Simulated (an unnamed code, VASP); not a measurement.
# Si62C in VASP and in the unnamed code

```
Si C
1.0
    10.86000    0.00000    0.00000
     0.00000   10.86000    0.00000
     0.00000    0.00000   10.86000
Si C
62 1
Direct
  0.49911 0.00089 0.00516
  0.62272 0.13021 0.12728
  0.75018 0.25049 0.99982
  0.87464 0.38423 0.11524
  0.74484 0.00089 0.25089
  0.87644 0.12421 0.37421
  0.99362 0.99367 0.99968
  0.12053 0.12495 0.12522
  0.25078 0.24922 0.99919
  0.37505 0.37947 0.12522
  0.50633 0.50638 0.99968
  0.62810 0.64174 0.12190
  0.85826 0.87190 0.12190
  0.24516 0.00177 0.25177
  0.37447 0.12553 0.37553
  0.49823 0.25484 0.25177
  0.62478 0.37947 0.37495
  0.75032 0.50638 0.24367
  0.87519 0.62481 0.37441
  0.49823 0.00177 0.50484
  0.62478 0.12495 0.62947
  0.75081 0.24922 0.49922
  0.87587 0.37539 0.62539
  0.75032 0.99367 0.75638
  0.87519 0.12441 0.87481
  0.98820 0.51180 0.97298
  0.11577 0.62536 0.11524
  0.24951 0.74982 0.99982
  0.36979 0.87728 0.12728
  0.99672 0.25493 0.24534
  0.12492 0.37508 0.37304
  0.24507 0.50328 0.24534
  0.37579 0.62356 0.37421
  0.49911 0.75516 0.25089
  0.62272 0.87728 0.38021
  0.99672 0.99534 0.50493
  0.12492 0.12304 0.62508
  0.25028 0.24972 0.49972
  0.37696 0.37508 0.62508
  0.50466 0.50328 0.50493
  0.63476 0.62536 0.63423
  0.75018 0.74982 0.50049
  0.87464 0.86524 0.63423
  0.24507 0.99534 0.75328
  0.37579 0.12421 0.87356
  0.50466 0.25493 0.75328
  0.63476 0.38423 0.87536
  0.77702 0.51180 0.76180
  0.99362 0.74968 0.24367
  0.12053 0.87522 0.37495
  0.00162 0.49838 0.49921
  0.12461 0.62413 0.62539
  0.25078 0.74919 0.49922
  0.37505 0.87522 0.62947
  0.00162 0.24921 0.74838
  0.12461 0.37539 0.87413
  0.25079 0.49838 0.74838
  0.37559 0.62481 0.87481
  0.50633 0.74968 0.75638
  0.62810 0.87190 0.89174
  0.98820 0.72298 0.76180
  0.11577 0.86524 0.87536
  0.91078 0.58922 0.83922
```

Alike in both runs: functional PBE; dispersion D3(BJ); k mesh 1 × 1 × 1; occupations gaussian, width 0.02 eV; no spin polarisation.

The unnamed code relaxed the structure, and its values are those at the end. VASP's run is a single point on that final structure, the one shown.

```csv
,VASP,unnamed code
version,VASP 6.6.1,unnamed code
potentials or method,"VASP PAW PBE potentials, release 64 (Si, C)","scalar-relativistic, plane waves, PAW"
plane-wave cutoff (eV),520,420
valence electrons in the cell,252,252
```

```tsv
	VASP	unnamed code	unnamed code less VASP
rms of the force components (eV/Å)	0.004	0.004	+0.0001
```

The unnamed code's warnings: dispersion switch in reach.

How long it took:

- unnamed code: 30 s of wall time on 4 threads of an Arm Neoverse V2, started by `dft run input.yaml --threads 4 --pin off --max-ram 10240MiB --backend cpu --events-out ev --progress --plain --runs-dir out`.

Each run was timed once on a host shared with other jobs, which can slow it. The unnamed code's time covers its whole relaxation, of 8 steps. The unnamed code was a development build. These times show the scale of the cost.
